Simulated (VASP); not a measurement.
Input of a VASP 6.6.1 run:

The input INCAR:

```
SYSTEM = CdTe
PREC = Accurate ; ENCUT = 500
EDIFF = 1E-6 ; ISMEAR = 0
SIGMA = 0.02 ; LREAL = .FALSE.
LASPH = .TRUE. ; NELM = 120
ALGO = Normal ; ISIF = 2
LWAVE = .FALSE. ; LCHARG = .TRUE.
GGA = PE ; LELF = .TRUE.
LVHAR = .TRUE. ; NBANDS = 16
GGA_COMPAT = .FALSE.
```

KPOINTS

```
Automatic mesh
0
G
  10 10 10
  0 0 0
```

File POSCAR:

```
CdTe
1.0
    0.0000000000      3.3094718649      3.3094718649
    3.3094718649      0.0000000000      3.3094718649
    3.3094718649      3.3094718649      0.0000000000
Cd Te
1 1
Direct
    0.0000000000      0.0000000000      0.0000000000
    0.2500000000      0.2500000000      0.2500000000
```

Potentials or basis: VASP PAW PBE potentials, release 64 (Cd, Te).

Command:

```sh
$ cat potpaw_PBE.64/Cd/POTCAR potpaw_PBE.64/Te/POTCAR > POTCAR
$ mpirun -np 1 vasp_std > vasp.out
```

**Question.** Predict the band gap on the k mesh.

**Answer.** 0.58 eV.

**Question.** Estimate the pressure.

**Answer.** 0.1 GPa.

Caveat: semilocal functionals underestimate gaps, and a narrow one can read as zero; spin-orbit coupling is left out, which moves the levels of the heavy elements.

Time and hardware: the PBE single point behind this (2 atoms in its input) needed 77 s of wall time on one MPI rank of Intel Xeon 8481C. The host was shared, so the time is rough.
